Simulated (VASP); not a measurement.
# ScAl4 (P6_3/mmc) in VASP: further runs, part 2 of 2

VASP 6.6.1. The steps go on from the part before.

## (3) Single point, PBE

This run uses another cell than the first one, of 18.20 Å³/atom.

Contents of INCAR:

```
ALGO = Fast
EDIFF = 1E-6
ENCUT = 520
GGA = PE
ISIF = 2
ISMEAR = 0
LASPH = T
LCHARG = T
LELF = T
LREAL = F
LVHAR = T
LWAVE = F
NBANDS = 34
NELM = 60
PREC = Accurate
SIGMA = 0.1
```

Contents of KPOINTS:

```
k-points
0
Gamma
  12 12 2
```

Contents of POSCAR:

```
ScAl4
1.0
    3.0248468905      0.0000000000      0.0000000000
   -1.5124234453      2.6195942498      0.0000000000
    0.0000000000      0.0000000000     22.9670595106
Sc Al
2 8
Direct
    0.3333333333      0.6666666667      0.7500000000
    0.6666666667      0.3333333333      0.2500000000
    0.3333333333      0.6666666667      0.9508319266
    0.3333333333      0.6666666667      0.1456792069
    0.3333333333      0.6666666667      0.3543207931
    0.3333333333      0.6666666667      0.5491680734
    0.6666666667      0.3333333333      0.0491680734
    0.6666666667      0.3333333333      0.4508319266
    0.6666666667      0.3333333333      0.6456792069
    0.6666666667      0.3333333333      0.8543207931
```

Potentials or basis: VASP PAW PBE potentials, release 64 (Sc_sv, Al).

Command:

```bash
$ cat potpaw_PBE.64/Sc_sv/POTCAR potpaw_PBE.64/Al/POTCAR > POTCAR
$ mpirun -np 1 vasp_std > vasp.out
```

Run time: 2.3 min. Hardware: 1 thread of Intel Xeon 6975P-C (Granite Rapids), shared host; peak memory 0.42 GiB.

Results (log left out):

```yaml
Free_energy: -43.0386 eV
Pressure: 0.0 GPa
Largest_force: 0.009 eV/Å
Band_gap_on_the_k_mesh: zero (bands 23 and 24 overlap by 3.45 eV)
```

Forces on the atoms (eV/Å):
```
Sc   0.000  0.000  0.000
Sc   0.000  0.000  0.000
Al   0.000  0.000 -0.002
Al   0.000  0.000 -0.009
Al   0.000  0.000  0.009
Al   0.000  0.000  0.002
Al   0.000  0.000  0.002
Al   0.000  0.000 -0.002
Al   0.000  0.000 -0.009
Al   0.000  0.000  0.009
```

Levels at points of the mesh, in eV from the Fermi level:
| k point | band 20 | band 21 | band 22 | band 23 | band 24 | band 25 | band 26 | band 27 | band 28 | band 29 |
| --- | --- | --- | --- | --- | --- | --- | --- | --- | --- | --- |
| (0.00, 0.00, 0.00) | -0.94 | 0.53 | 0.91 | 2.02 | 2.02 | 2.02 | 2.02 | 3.49 | 3.57 | 3.57 |
| (0.50, 0.00, 0.00) | -2.46 | -1.75 | -1.18 | -1.03 | -0.74 | -0.67 | 0.00 | 1.09 | 1.22 | 1.30 |
| (0.00, 0.00, 0.50) | -1.48 | 0.76 | 0.76 | 2.02 | 2.02 | 2.02 | 2.02 | 3.57 | 3.57 | 3.57 |
| (0.50, 0.00, 0.50) | -2.54 | -1.55 | -1.55 | -0.90 | -0.90 | -0.21 | -0.21 | 0.92 | 0.92 | 1.57 |

## (4) Single point, PBE, collinear spin

This run uses another cell than the first one, of 18.22 Å³/atom.

Contents of INCAR:

```
PREC = Accurate
ENCUT = 520
EDIFF = 1E-6
ISMEAR = 0
SIGMA = 0.1
LREAL = F
LASPH = T
NELM = 150
ALGO = Normal
ISIF = 2
LWAVE = F
LCHARG = F
ISPIN = 2
MAGMOM = 1 1 0 0 0 0 0 0 0 0
LORBIT = 11
LMAXMIX = 4
GGA = PE
NBANDS = 38
```

Contents of KPOINTS:

```
regular mesh
0
Gamma
  6 6 1
```

Contents of POSCAR:

```
ScAl4
1.0
    3.0155327592      0.0000000000      0.0000000000
   -1.5077663796      2.6115279754      0.0000000000
    0.0000000000      0.0000000000     23.1299457106
Sc Al
2 8
Direct
    0.3333333333      0.6666666667      0.7500000000
    0.6666666667      0.3333333333      0.2500000000
    0.3333333333      0.6666666667      0.9507462825
    0.3333333333      0.6666666667      0.1460073489
    0.3333333333      0.6666666667      0.3539926511
    0.3333333333      0.6666666667      0.5492537175
    0.6666666667      0.3333333333      0.0492537175
    0.6666666667      0.3333333333      0.4507462825
    0.6666666667      0.3333333333      0.6460073489
    0.6666666667      0.3333333333      0.8539926511
```

Command:

```bash
$ cat potpaw_PBE.64/Sc_sv/POTCAR potpaw_PBE.64/Al/POTCAR > POTCAR
$ mpirun -np 1 vasp_std > vasp.out
```

It took 89 s on 1 thread of Intel Xeon 6975P-C (Granite Rapids), shared host; peak memory 0.41 GiB.

Results (log left out):

- Free energy: -43.1345 eV
- Pressure: 0.1 GPa
- Largest force: 0.005 eV/Å
- Band gap on the k mesh: zero (filled and empty bands overlap)
- Net moment: 0.00 μB per cell
- Valence electrons inside the program's atomic spheres: Sc 9.58; Al 0.75, 0.78 (each value once)

Forces in eV/Å, atoms in the order of the input:
```
Sc   0.000  0.000  0.000
Sc   0.000  0.000  0.000
Al   0.000  0.000  0.001
Al   0.000  0.000 -0.005
Al   0.000  0.000  0.005
Al   0.000  0.000 -0.001
Al   0.000  0.000 -0.001
Al   0.000  0.000  0.001
Al   0.000  0.000 -0.005
Al   0.000  0.000  0.005
```

Levels at points of the mesh, in eV from the Fermi level:
Spin up:
| k point | band 21 | band 22 | band 23 | band 24 | band 25 | band 26 | band 27 | band 28 |
| --- | --- | --- | --- | --- | --- | --- | --- | --- |
| (0.00, 0.00, 0.00) | 0.35 | 0.77 | 2.00 | 2.00 | 2.00 | 2.00 | 3.32 | 3.58 |
| (0.50, 0.00, 0.00) | -1.79 | -1.24 | -1.08 | -0.80 | -0.72 | -0.05 | 1.04 | 1.15 |
Spin down:
| k point | band 21 | band 22 | band 23 | band 24 | band 25 | band 26 | band 27 | band 28 |
| --- | --- | --- | --- | --- | --- | --- | --- | --- |
| (0.00, 0.00, 0.00) | 0.35 | 0.77 | 2.00 | 2.00 | 2.00 | 2.00 | 3.32 | 3.58 |
| (0.50, 0.00, 0.00) | -1.79 | -1.24 | -1.08 | -0.80 | -0.72 | -0.05 | 1.04 | 1.15 |

Caveat: the k points lie up to 0.40 Å⁻¹ apart, too coarse for converged energies and pressures of a metal.

## (5) Relaxation of cell and atoms, PBE

This run uses another cell than the first one, of 18.22 Å³/atom.

Contents of INCAR:

```
PREC = Accurate ; ENCUT = 600
EDIFF = 1E-6 ; ISMEAR = 0
SIGMA = 0.1 ; LREAL = False
LASPH = True ; NELM = 100
ALGO = Fast ; ISIF = 3
LWAVE = False ; LCHARG = False
GGA = PE ; IBRION = 2
NSW = 100 ; EDIFFG = -0.01
```

Contents of KPOINTS:

```
Automatic mesh
0
Gamma
  12 12 2
```

POSCAR is that of step 4.

Command:

```bash
$ cat potpaw_PBE.64/Sc_sv/POTCAR potpaw_PBE.64/Al/POTCAR > POTCAR
$ mpirun -np 1 vasp_std > vasp.out
```

Wall time 15 min (1 thread of Intel Xeon 6975P-C (Granite Rapids), shared host); peak memory 0.5 GiB.

It converged, with:

| Quantity | Value |
| --- | --- |
| Free energy | -43.0397 eV |
| Relaxed volume | 18.20 Å³/atom |
| Relaxed cell | a = 3.025 Å, b = 3.025 Å, c = 22.963 Å, α = 90.00°, β = 90.00°, γ = 120.00° |
| Space group after relaxing (to 0.1 Å) | P6_3/mmc (No. 194) |
| Energy gained by relaxing | 0.5 meV/atom |
| Ionic steps | 8 |
| Pressure after relaxing | 0.0 GPa |
| Largest force after relaxing | 0.006 eV/Å |
| Band gap on the k mesh | zero (bands 23 and 24 overlap by 3.45 eV) |

Forces in eV/Å, atoms in the order of the input:
```
Sc   0.000  0.000  0.000
Sc   0.000  0.000  0.000
Al   0.000  0.000  0.006
Al   0.000  0.000  0.001
Al   0.000  0.000 -0.001
Al   0.000  0.000 -0.006
Al   0.000  0.000 -0.006
Al   0.000  0.000  0.006
Al   0.000  0.000  0.001
Al   0.000  0.000 -0.001
```

Step by step:
```tsv
step	energy change (eV)	largest force (eV/Å)	pressure (GPa)	volume (Å³)
1	0.0000	0.0438	-0.17	182.15
2	-0.0040	0.0339	0.11	181.65
3	-0.0043	0.0308	0.20	181.47
4	-0.0049	0.0195	0.00	182.03
5	-0.0049	0.0174	-0.02	182.11
6	-0.0049	0.0169	-0.04	182.15
7	-0.0050	0.0110	-0.02	182.10
8	-0.0051	0.0060	0.01	182.01
```

Final structure:
```
CELL_PARAMETERS angstrom
3.02534 0.00000 0.00000
-1.51267 2.62002 0.00000
0.00000 0.00000 22.96259
ATOMIC_POSITIONS crystal
Sc 0.33333 0.66667 0.75000
Sc 0.66667 0.33333 0.25000
Al 0.33333 0.66667 0.95081
Al 0.33333 0.66667 0.14562
Al 0.33333 0.66667 0.35438
Al 0.33333 0.66667 0.54919
Al 0.66667 0.33333 0.04919
Al 0.66667 0.33333 0.45081
Al 0.66667 0.33333 0.64562
Al 0.66667 0.33333 0.85438
```

Levels at points of the mesh, in eV from the Fermi level:
```csv
k point,band 22,band 23,band 24,band 25,band 26,band 27
"(0.00, 0.00, 0.00)",0.91,2.02,2.02,2.02,2.02,3.50
"(0.50, 0.00, 0.00)",-1.18,-1.03,-0.74,-0.67,0.01,1.09
"(0.00, 0.00, 0.50)",0.76,2.02,2.02,2.02,2.02,3.57
"(0.50, 0.00, 0.50)",-1.55,-0.90,-0.90,-0.21,-0.21,0.92
```

## (6) Summary

| task | spin | cell | k mesh | cutoff (eV) | gap on the mesh (eV) | pressure (GPa) | relaxed volume (Å³/atom) | largest force (eV/Å) |
| --- | --- | --- | --- | --- | --- | --- | --- | --- |
| relaxation of cell and atoms | off | relaxed from a = 2.871, b = 2.871, c = 22.683 Å, angles 90.0, 90.0, 120.0°, 10 atoms, atomic positions A | 6 × 6 × 1 | 600 | none | 0.1 | 18.22 | 0.02 |
| single point | off | a = 3.025, b = 3.025, c = 22.967 Å, angles 90.0, 90.0, 120.0°, 10 atoms, atomic positions B | 12 × 12 × 2 | 520 | none | 0.0 | - | 0.01 |
| single point | collinear | a = 3.016, b = 3.016, c = 23.130 Å, angles 90.0, 90.0, 120.0°, 10 atoms, atomic positions C | 6 × 6 × 1 | 520 | none | 0.1 | - | 0.01 |
| relaxation of cell and atoms | off | relaxed from a = 3.016, b = 3.016, c = 23.130 Å, angles 90.0, 90.0, 120.0°, 10 atoms, atomic positions C | 12 × 12 × 2 | 600 | none | 0.0 | 18.20 | 0.01 |

Alike in all rows: level PBE; potentials or basis VASP PAW PBE potentials, release 64 (Sc_sv, Al); smearing gaussian 0.1 eV.

Caveats: some runs use coarse meshes; the highest band is partly filled, so the run has too few bands (at least some runs).

Absolute energies hang on the potentials; compare differences alone.
